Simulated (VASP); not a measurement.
# Cs8Sn8SbI23 (a cell with a defect) in VASP: relaxation of the atoms with PBEsol

Aim: the relaxation of the atoms of Cs8Sn8SbI23 (a cell with a defect) with PBEsol.

All numbers are computed with VASP 6.6.1; they aren't measurements. Logs are shortened: lines on timing, memory, paths and dates and some standing lists are left out, and cuts for length are marked.

## Step 1: The cell of the first run

The cell holds a defect, 40 atoms: a = 12.314 Å, b = 12.314 Å, c = 12.314 Å, α = 90.00°, β = 90.00°, γ = 90.00°.

## Step 2: Relaxation of the atoms, PBEsol

The input, INCAR:

```
  PREC = Accurate
  ENCUT = 450
  EDIFF = 1E-7
  ISMEAR = -1
  SIGMA = 0.05
  LREAL = Auto
  LASPH = True
  NELM = 120
  ALGO = Normal
  ISIF = 2
  LWAVE = False
  LCHARG = False
  GGA = PS
  IBRION = 2
  NSW = 100
  EDIFFG = -0.03
  NELECT = 352.0
  ISYM = -1
  GGA_COMPAT = False
  NELMIN = 4
  KPAR = 1
```

The input, KPOINTS:

```
explicit points
1
Reciprocal
  0.25000000   0.25000000   0.25000000 1
```

The input, POSCAR:

```
Cs8Sn8SbI23
1.0
   12.3144620000      0.0000000000      0.0000000000
    0.0000000000     12.3144620000      0.0000000000
    0.0000000000      0.0000000000     12.3144620000
Cs Sn I Sb
8 8 23 1
Direct
    0.9987590000      0.9950870000      0.9989830000
    0.0018540000      0.0018280000      0.5006840000
    0.0005020000      0.5013860000      0.9998750000
    0.9993970000      0.5001120000      0.4987810000
    0.4992950000      0.9995730000      0.0015270000
    0.4993310000      0.0001500000      0.5033240000
    0.5010040000      0.5016850000      0.0011880000
    0.5021280000      0.4989910000      0.4987700000
    0.2484920000      0.2480370000      0.2493280000
    0.2531050000      0.2481180000      0.7496420000
    0.2504840000      0.7500150000      0.2519580000
    0.2507710000      0.7463550000      0.7495260000
    0.7520960000      0.2509980000      0.2504360000
    0.7476430000      0.2514420000      0.7518280000
    0.7500950000      0.7493960000      0.2498210000
    0.7468850000      0.7510280000      0.7478360000
    0.2513780000      0.2503030000      0.9991170000
    0.2508790000      0.7469050000      0.9994620000
    0.2516060000      0.7469760000      0.4987190000
    0.7478690000      0.2490260000      0.0014620000
    0.7510510000      0.2509700000      0.5023740000
    0.7483330000      0.7468090000      0.0012590000
    0.7502990000      0.7479660000      0.5003680000
    0.0019750000      0.2472500000      0.2488560000
    0.0015510000      0.2512040000      0.7468130000
    0.9980290000      0.7510270000      0.2525460000
    0.0003590000      0.7518060000      0.7491170000
    0.4994680000      0.2491450000      0.2519890000
    0.4995080000      0.2502620000      0.7513170000
    0.5009600000      0.7491990000      0.2508350000
    0.5009640000      0.7539300000      0.7507840000
    0.2485150000      0.9996800000      0.2512240000
    0.2469130000      0.9983730000      0.7491330000
    0.2499720000      0.4987900000      0.2499130000
    0.2504570000      0.5027070000      0.7498670000
    0.7490230000      0.0006390000      0.2484920000
    0.7495350000      0.0044560000      0.7503450000
    0.7496830000      0.5004370000      0.2514430000
    0.7491630000      0.4975920000      0.7480870000
    0.2485910000      0.2464570000      0.5014680000
```

Potentials or basis: VASP PAW PBE potentials, release 64 (Cs_sv, Sn_d, I, Sb).

The run is started by

```bash
cat potpaw_PBE.64/Cs_sv/POTCAR potpaw_PBE.64/Sn_d/POTCAR potpaw_PBE.64/I/POTCAR potpaw_PBE.64/Sb/POTCAR > POTCAR
mpirun -np 4 vasp_std > vasp.out
```

OUTCAR:

```text
PREC = Accurate
   ENCUT = 450
   EDIFF = 1E-7
   ISMEAR = -1
   LREAL = Auto
   LASPH = True
   NELM = 120
   ISIF = 2
   GGA = PS
   IBRION = 2
   NSW = 100
   EDIFFG = -0.03
   NELECT = 352.0
   ISYM = -1
   NELMIN = 4

 ion  position               nearest neighbor table
   1  0.999  0.995  0.999-
   2  0.002  0.002  0.501-
   3  0.001  0.501  1.000-
   4  0.999  0.500  0.499-
   5  0.499  1.000  0.002-
   6  0.499  0.000  0.503-
   7  0.501  0.502  0.001-
   8  0.502  0.499  0.499-
   9  0.248  0.248  0.249-  24 3.04  32 3.06  17 3.08  34 3.09  28 3.09  40 3.11
  10  0.253  0.248  0.750-  29 3.03  40 3.06  17 3.07  33 3.08  25 3.10  35 3.14
  11  0.250  0.750  0.252-  19 3.04  32 3.07  30 3.08  34 3.09  26 3.11  18 3.11
  12  0.251  0.746  0.750-  35 3.00  18 3.08  31 3.08  27 3.08  19 3.09  33 3.10
  13  0.752  0.251  0.250-  20 3.07  38 3.07  24 3.08  36 3.08  21 3.10  28 3.11
  14  0.748  0.251  0.752-  39 3.03  37 3.04  29 3.06  21 3.07  20 3.07  25 3.13
  15  0.750  0.749  0.250-  26 3.05  22 3.06  38 3.07  30 3.07  23 3.09  36 3.09
  16  0.747  0.751  0.748-  31 3.03  23 3.05  39 3.12  37 3.12  22 3.12  27 3.12
  17  0.251  0.250  0.999-  10 3.07   9 3.08
  18  0.251  0.747  0.999-  12 3.08  11 3.11
  19  0.252  0.747  0.499-  11 3.04  12 3.09
  20  0.748  0.249  0.001-  13 3.07  14 3.07
  21  0.751  0.251  0.502-  14 3.07  13 3.10
  22  0.748  0.747  0.001-  15 3.06  16 3.12
[... 16 lines left out ...]
  39  0.749  0.498  0.748-  14 3.03  16 3.12
  40  0.249  0.246  0.501-  10 3.06   9 3.11

IMPORTANT INFORMATION: All symmetrisations will be switched off!
NOSYMM: (Re-)initialisation of all symmetry stuff for point group C_1.

----------------------------------------------------------------------------------------

                                     Primitive cell

  volume of cell :    1867.4386

  direct lattice vectors                    reciprocal lattice vectors
    12.314462000  0.000000000  0.000000000     0.081205334  0.000000000  0.000000000
     0.000000000 12.314462000  0.000000000     0.000000000  0.081205334  0.000000000
     0.000000000  0.000000000 12.314462000     0.000000000  0.000000000  0.081205334

  length of vectors
    12.314462000 12.314462000 12.314462000     0.081205334  0.081205334  0.081205334

  position of ions in fractional coordinates (direct lattice)
     0.998759000  0.995087000  0.998983000
     0.001854000  0.001828000  0.500684000
     0.000502000  0.501386000  0.999875000
     0.999397000  0.500112000  0.498781000
     0.499295000  0.999573000  0.001527000
     0.499331000  0.000150000  0.503324000
[... 32 lines left out ...]
     0.749163000  0.497592000  0.748087000
     0.248591000  0.246457000  0.501468000

  ion indices of the primitive-cell ions
   primitive index   ion index
                 1           1
                 2           2
                 3           3
                 4           4
                 5           5
                 6           6
[... 32 lines left out ...]
                39          39
                40          40

----------------------------------------------------------------------------------------

 KPOINTS: explicit points

Read explicit list of k-points.

 Found      1 k-points:

 Following reciprocal coordinates:
            Coordinates               Weight
  0.250000  0.250000  0.250000      1.000000
   k-points           NKPTS =      1   k-points in BZ     NKDIM =      1   number of bands    NBANDS=    212
   number of dos      NEDOS =    301   number of ions     NIONS =     40
   total plane-waves  NPLWV = 729000
   dimension x,y,z NGX =    90 NGY =   90 NGZ =   90
   dimension x,y,z NGXF=   180 NGYF=  180 NGZF=  180
   ions per type =               8   8  23   1
   NGX,Y,Z   is equivalent  to a cutoff of  12.15, 12.15, 12.15 a.u.
   NGXF,Y,Z  is equivalent  to a cutoff of  24.30, 24.30, 24.30 a.u.
 SYSTEM =  unknown system
   PREC   = accura    normal or accurate (medium, high low for compatibility)
   ISTART =      0    job   : 0-new  1-cont  2-samecut
   ICHARG =      2    charge: 1-file 2-atom 10-const
   ISPIN  =      1    spin polarized calculation?
   LNONCOLLINEAR =      F non collinear calculations
   LSORBIT =      F    spin-orbit coupling
   LASPH  =      T    aspherical Exc in radial PAW
   ENCUT  =  450.0 eV  33.07 Ry    5.75 a.u.  21.30 21.30 21.30*2*pi/ulx,y,z
   NELM   =    120;   NELMIN=  4; NELMDL= -5     # of ELM steps
   EDIFF  = 0.1E-06   stopping-criterion for ELM
   LREAL  =      T    real-space projection
   EDIFFG = -.3E-01   stopping-criterion for IOM
   NSW    =    100    number of steps for IOM
   IBRION =      2    ionic relax: 0-MD 1-quasi-New 2-CG
   NFREE  =      1    steps in history (QN), initial steepest desc. (CG)
   ISIF   =      2    stress and relaxation
   ISYM   =     -1    0-nonsym 1-usesym 2-fastsym
   POTIM  = 0.5000    time-step for ionic-motion
   TEBEG  =    0.0;   TEEND  =   0.0 temperature during run
   PSTRESS=    0.0 pullay stress
   NELECT =     352.0000    total number of electrons
   NUPDOWN=      -1.0000    fix difference up-down
   EMIN   =  10.00;   EMAX   =-10.00  energy-range for DOS
   EFERMI =   0.00;   METHOD = LEGACY
   ISMEAR =    -1;   SIGMA  =   0.05  broadening in eV -4-tet -1-fermi 0-gaus
   EFERMI_NEDOS =   21; number of points for ismear=-14 and -15
   IALGO  =     38    algorithm
   IMIX   =      4    mixing-type and parameters
     AMIX     =   0.40;   BMIX     =  1.00
     AMIX_MAG =   1.60;   BMIX_MAG =  1.00
  volume/ion in A,a.u.               =      46.69       315.05
  Fermi-wavevector in a.u.,A,eV,Ry     =   0.938657  1.773805 11.987781  0.881077
  Thomas-Fermi vector in A             =   2.065891
   LORBIT       =      0    0 simple, 1 ext, 2 COOP (PROOUT), +10 PAW based schemes
   GGA     = PS    functional components
   LHFCALC =     F    Hartree Fock is set to
   AEXX    =    0.0000 exact exchange contribution
   IVDW    =     0    specifies the selected vdW correction
   LEPSILON=     F    determine dielectric tensor
   LRPA    =     F    only Hartree local field effects (RPA)
 conjugate gradient relaxation of ions
 non-spin polarized calculation
  energy-cutoff  :      450.00
  volume of cell :     1867.44
 maximum number of plane-waves:     40441
 NGX is ok and might be reduce to    90

--------------------------------------- Ionic step        1  -------------------------------------------

 number of electron     351.9999988 magnetization

 Free energy of the ion-electron system (eV)
  ---------------------------------------------------
  ext. energy  EPLUGINS =         0.00000000
  ---------------------------------------------------
  free energy    TOTEN  =      -114.47316208 eV

  energy without entropy =     -114.42496371  energy(sigma->0) =     -114.44906289

------------------------ aborting loop because EDIFF is reached ----------------------------------------

  FORCE on cell =-STRESS in cart. coord.  units (eV):
  Direction    XX          YY          ZZ          XY          YZ          ZX
  --------------------------------------------------------------------------------------
  -------------------------------------------------------------------------------------
  Total       10.9269681     11.0076873     10.0589981     -0.4727158     -0.9060224     -0.8771925
  in kB        9.3748414      9.4440948      8.6301627     -0.4055686     -0.7773260     -0.7525912
  external PRESSURE =       9.1496996 kB  Pullay stress =       0.0000000 kB
[... 203 lines left out ...]
  FREE ENERGIE OF THE ION-ELECTRON SYSTEM (eV)
  ---------------------------------------------------
  free  energy   TOTEN  =      -115.1874771415 eV

  energy  without entropy=     -115.1857685333  energy(sigma->0) =     -115.18662284

[... ionic steps 4 to 22 ...]

--------------------------------------- Ionic step       23  -------------------------------------------

 number of electron     351.9999936 magnetization

------------------------ aborting loop because EDIFF is reached ----------------------------------------

  FORCE on cell =-STRESS in cart. coord.  units (eV):
  Direction    XX          YY          ZZ          XY          YZ          ZX
  --------------------------------------------------------------------------------------
  -------------------------------------------------------------------------------------
  Total       12.2637357     12.2569973     12.4474117     -0.6645932     -0.8274596     -0.8899420
  in kB       10.5217272     10.5159459     10.6793128     -0.5701907     -0.7099227     -0.7635298
  external PRESSURE =      10.5723287 kB  Pullay stress =       0.0000000 kB
[... 133 lines left out ...]
  energy  without entropy=     -115.5694837102  energy(sigma->0) =     -115.56949008

--------------------------------------- Ionic step       25  -------------------------------------------

 number of electron     351.9999934 magnetization

 Free energy of the ion-electron system (eV)
  ---------------------------------------------------
  ext. energy  EPLUGINS =         0.00000000
  ---------------------------------------------------
  free energy    TOTEN  =      -115.57010875 eV

  energy without entropy =     -115.57009694  energy(sigma->0) =     -115.57010285

 E-fermi :   3.3963     XC(G=0):  -7.8184

 val. band max:        2.7533237891   @ k =   0.2500   0.2500   0.2500
 cond. band min:       4.0426705760   @ k =   0.2500   0.2500   0.2500
 fundamental gap:      1.2893467869
 Fermi energy:         3.3962790825

 k-point     1 :       0.2500    0.2500    0.2500
  band No.  band energies     occupation
      1     -19.4133      2.00000
      2     -19.4102      2.00000
      3     -19.4080      2.00000
      4     -19.4041      2.00000
      5     -19.3562      2.00000
      6     -19.3468      2.00000
[... 180 lines left out ...]
    187       4.7891      0.00000
    188       5.4124      0.00000
 [bands above 188 left out]

------------------------ aborting loop because EDIFF is reached ----------------------------------------

  FORCE on cell =-STRESS in cart. coord.  units (eV):
  Direction    XX          YY          ZZ          XY          YZ          ZX
  --------------------------------------------------------------------------------------
  -------------------------------------------------------------------------------------
  Total       12.3044051     12.3070430     12.4788290     -0.6664897     -0.8315690     -0.8895992
  in kB       10.5566196     10.5588829     10.7062674     -0.5718178     -0.7134484     -0.7632356
  external PRESSURE =      10.6072566 kB  Pullay stress =       0.0000000 kB
[... 55 lines left out ...]
  FREE ENERGIE OF THE ION-ELECTRON SYSTEM (eV)
  ---------------------------------------------------
  free  energy   TOTEN  =      -115.5701087540 eV

  energy  without entropy=     -115.5700969366  energy(sigma->0) =     -115.57010285

 reached required accuracy - stopping structural energy minimisation
```

Wall time 36 min (4 MPI ranks of Intel Xeon 6975P-C (Granite Rapids), shared host); peak memory 0.62 GiB.

Results:

| Quantity | Value |
| --- | --- |
| Free energy | -115.5701 eV |
| Energy gained by relaxing | 27.4 meV/atom |
| Ionic steps | 25 |
| Largest force after relaxing | 0.021 eV/Å |

Forces on the atoms (eV/Å):
```
Cs   0.009  0.013  0.005
Cs  -0.003 -0.003  0.000
Cs   0.006 -0.007  0.001
Cs  -0.007  0.007 -0.001
Cs  -0.006  0.004 -0.002
Cs   0.000 -0.003 -0.003
Cs  -0.007 -0.008 -0.004
Cs   0.006  0.007 -0.003
Sn   0.000  0.001  0.012
Sn   0.002  0.001 -0.021
Sn  -0.009 -0.002  0.001
Sn   0.005  0.002 -0.007
Sn  -0.001  0.004  0.005
Sn  -0.002 -0.004 -0.002
Sn  -0.005  0.008  0.012
Sn   0.012  0.001  0.008
I   -0.004 -0.003 -0.003
I   -0.001  0.001  0.001
I    0.004  0.001  0.006
I    0.005  0.000 -0.007
I   -0.003 -0.002  0.001
I    0.003  0.000 -0.006
I    0.001  0.005 -0.013
I    0.002  0.001  0.000
I   -0.004 -0.002  0.003
I   -0.002  0.003 -0.003
I   -0.007  0.002  0.000
I    0.000 -0.002  0.001
I    0.000  0.000 -0.001
I    0.006  0.003  0.002
I   -0.010 -0.002 -0.004
I    0.003  0.003  0.002
I    0.001  0.002  0.003
I    0.001 -0.006 -0.002
I    0.000 -0.001  0.002
I    0.001 -0.006  0.004
I   -0.001  0.002 -0.005
I    0.003 -0.001  0.001
I    0.001 -0.004  0.004
Sb   0.000 -0.015  0.013
```

Step by step:
```
step  energy change (eV)  largest force (eV/Å)  pressure (GPa)
   1              0.0000                1.5061            0.91
   2             -0.2570                1.2357            0.90
   3             -0.7143                0.3146            0.98
   4             -0.7295                0.3165            1.04
   5             -0.7327                0.2192            1.02
   6             -0.7680                0.2055            1.01
   7             -0.8105                1.0602            1.02
   8             -0.8228                1.0342            1.02
   9             -0.8576                0.9628            1.02
  10             -0.9180                0.8244            1.01
  11             -0.9996                0.5597            1.02
  12             -0.9808                0.3372            1.09
  13             -1.0239                0.3557            1.04
  14             -1.0545                0.1812            1.03
  15             -1.0737                0.3996            1.03
  16             -1.0849                0.1411            1.03
  17             -1.0860                0.0563            1.04
  18             -1.0878                0.0463            1.04
  19             -1.0900                0.1228            1.04
  20             -1.0912                0.0665            1.04
  21             -1.0926                0.0756            1.05
  22             -1.0941                0.0563            1.05
  23             -1.0963                0.0325            1.06
  24             -1.0963                0.0361            1.06
  25             -1.0969                0.0208            1.06
```

Final structure:
```yaml
crystal:
  lattice:
    - [12.31446, 0.00000, 0.00000]
    - [0.00000, 12.31446, 0.00000]
    - [0.00000, 0.00000, 12.31446]
  atoms:
    - { symbol: Cs, position: [0.02002, 0.01807, 0.00012] }
    - { symbol: Cs, position: [0.02451, 0.02462, 0.50169] }
    - { symbol: Cs, position: [0.02199, 0.47898, 0.99979] }
    - { symbol: Cs, position: [0.02470, 0.47439, 0.49951] }
    - { symbol: Cs, position: [0.47844, 0.02140, 0.00114] }
    - { symbol: Cs, position: [0.47544, 0.02391, 0.50295] }
    - { symbol: Cs, position: [0.47921, 0.47901, 0.00023] }
    - { symbol: Cs, position: [0.47613, 0.47328, 0.49852] }
    - { symbol: Sn, position: [0.25141, 0.25072, 0.27460] }
    - { symbol: Sn, position: [0.24840, 0.24821, 0.72543] }
    - { symbol: Sn, position: [0.25019, 0.75023, 0.24982] }
    - { symbol: Sn, position: [0.24952, 0.74883, 0.75074] }
    - { symbol: Sn, position: [0.75091, 0.24962, 0.24951] }
    - { symbol: Sn, position: [0.74918, 0.24989, 0.75082] }
    - { symbol: Sn, position: [0.75011, 0.74974, 0.25011] }
    - { symbol: Sn, position: [0.74953, 0.74984, 0.74963] }
    - { symbol: I, position: [0.25040, 0.24972, 0.00011] }
    - { symbol: I, position: [0.24965, 0.74940, 0.00008] }
    - { symbol: I, position: [0.24988, 0.74994, 0.50004] }
    - { symbol: I, position: [0.74917, 0.25033, 0.00035] }
    - { symbol: I, position: [0.75042, 0.24952, 0.50029] }
    - { symbol: I, position: [0.75024, 0.74956, 0.00050] }
    - { symbol: I, position: [0.74956, 0.75012, 0.50061] }
    - { symbol: I, position: [0.99834, 0.24931, 0.24026] }
    - { symbol: I, position: [0.99729, 0.24989, 0.75976] }
    - { symbol: I, position: [0.00026, 0.75046, 0.24976] }
    - { symbol: I, position: [0.00010, 0.74907, 0.75076] }
    - { symbol: I, position: [0.50272, 0.25101, 0.24093] }
    - { symbol: I, position: [0.50159, 0.24894, 0.75948] }
    - { symbol: I, position: [0.49975, 0.74918, 0.24922] }
    - { symbol: I, position: [0.49974, 0.75088, 0.75123] }
    - { symbol: I, position: [0.24998, 0.99777, 0.24027] }
    - { symbol: I, position: [0.24813, 0.99696, 0.75945] }
    - { symbol: I, position: [0.25041, 0.50233, 0.24056] }
    - { symbol: I, position: [0.25072, 0.50139, 0.75940] }
    - { symbol: I, position: [0.75012, 0.00009, 0.24909] }
    - { symbol: I, position: [0.75092, 0.00007, 0.75120] }
    - { symbol: I, position: [0.75018, 0.49959, 0.25040] }
    - { symbol: I, position: [0.74867, 0.49977, 0.75016] }
    - { symbol: Sb, position: [0.24999, 0.25009, 0.49996] }
```

Caveat: the cell carries a net charge on a neutralising background, which shifts energy and pressure; the cell is charged against a uniform background, so pressure and absolute levels hang on convention; the PAW data sets were made with another functional, which shifts forces and pressure a little; spin-orbit coupling is left out, which moves the levels of the heavy elements.
